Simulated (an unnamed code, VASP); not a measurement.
**Two plane-wave programs on SiW6**

Contents of INCAR:

```
SYSTEM = SiW6
PREC = Accurate
ENCUT = 520
EDIFF = 1E-6
ISMEAR = 0
SIGMA = 0.1
LREAL = .FALSE.
LASPH = .TRUE.
NELM = 80
ALGO = Normal
ISIF = 2
LWAVE = .FALSE.
LCHARG = .TRUE.
LDIPOL = .TRUE.
IDIPOL = 3
DIPOL = 0.5 0.5 0.318
GGA = PE
IVDW = 12
LELF = .TRUE.
LVHAR = .TRUE.
LVACPOTAV = .TRUE.
NBANDS = 53
```

File KPOINTS:

```
Automatic mesh
0
G
  6 6 1
  0 0 0
```

POSCAR

```
SiW6
1.0
    4.4682526257      0.0000000000      0.0000000000
   -2.2341263128      3.8696202844      0.0000000000
    0.0000000000      0.0000000000     21.6259061357
W Si
6 1
Direct
    0.6666666667      0.3333333333      0.1849633479
    0.3333333333      0.6666666667      0.2271386095
    0.0000000000      0.0000000000      0.2693138710
    0.6666666667      0.3333333333      0.3085097946
    0.3333333333      0.6666666667      0.3483008428
    0.0000000000      0.0000000000      0.3849968683
    0.2222222222      0.8888888889      0.5005989607
```

Input for the unnamed code:

```yaml
crystal:
  lattice:
    - [4.4682526257, 0.0, 0.0]
    - [-2.2341263128, 3.8696202844, 0.0]
    - [0.0, 0.0, 21.6259061357]
  atoms:
    - { symbol: W, position: [0.6666666667, 0.3333333333, 0.1849633479] }
    - { symbol: W, position: [0.3333333333, 0.6666666667, 0.2271386095] }
    - { symbol: W, position: [0.0, 0.0, 0.269313871] }
    - { symbol: W, position: [0.6666666667, 0.3333333333, 0.3085097946] }
    - { symbol: W, position: [0.3333333333, 0.6666666667, 0.3483008428] }
    - { symbol: W, position: [0.0, 0.0, 0.3849968683] }
    - { symbol: Si, position: [0.2222222222, 0.8888888889, 0.5005989607] }
basis:
  ecutwfc: 420
kpoints:
  mp_grid: { grid: [6, 6, 1] }
hamiltonian:
  xc: pbe
  pseudopotentials: { kind: paw, paw: { folder: soft_1 } }
  dispersion: d3bj
scf:
  occupations: { method: gaussian, width: 0.1 }
output:
  forces: true
  eigenvalues: true
efield:
  axis: 3
  dipole_correction: true
  ramp_width: 0.04
```

Alike in both runs: task single point; functional PBE; dispersion D3(BJ); k mesh 6 × 6 × 1; occupations gaussian, width 0.1 eV; no spin polarisation.

```csv
,VASP,unnamed code
version,VASP 6.6.1,unnamed code
potentials or method,"VASP PAW PBE potentials, release 64 (W_sv, Si)","scalar-relativistic, plane waves, PAW"
plane-wave cutoff (eV),520,420
valence electrons in the cell,88,88
```

The unnamed code gave:

| Property | Result |
| --- | --- |
| gap on the k mesh at the Fermi level (eV) | none |
| rms of the force components (eV/Å) | 0.941 |
| work function, face that differs most (eV) | 3.88 |

**Question.** What did VASP give for the same quantities?

**Answer.** gap on the k mesh at the Fermi level (eV): none; rms of the force components (eV/Å): 0.952; work function, face that differs most (eV): 3.88.

Atom by atom the forces differ by 0.022 eV/Å (rms over components). A gap of «none» marks a metal or a gap that the smearing closes.

Spin-orbit coupling is off throughout.

Run times:

|  | unnamed code | VASP |
| --- | --- | --- |
| wall time | 12 s | not given |
| run on | 1 thread | 1 core |
| processor | AMD EPYC 9R45 (Zen 5) | Intel Xeon 6975P-C (Granite Rapids) |
| launch command | `dft run input.yaml --threads 1 --pin off --max-ram 3072MiB --backend cpu --events-out ev --progress --plain --runs-dir out` | `mpirun -np 1 vasp_std > vasp.out` |

Each run was timed once on a shared host, so it is rough. A run may also have computed things that aren't shown. The unnamed code was a development build. These times show the scale of the cost.
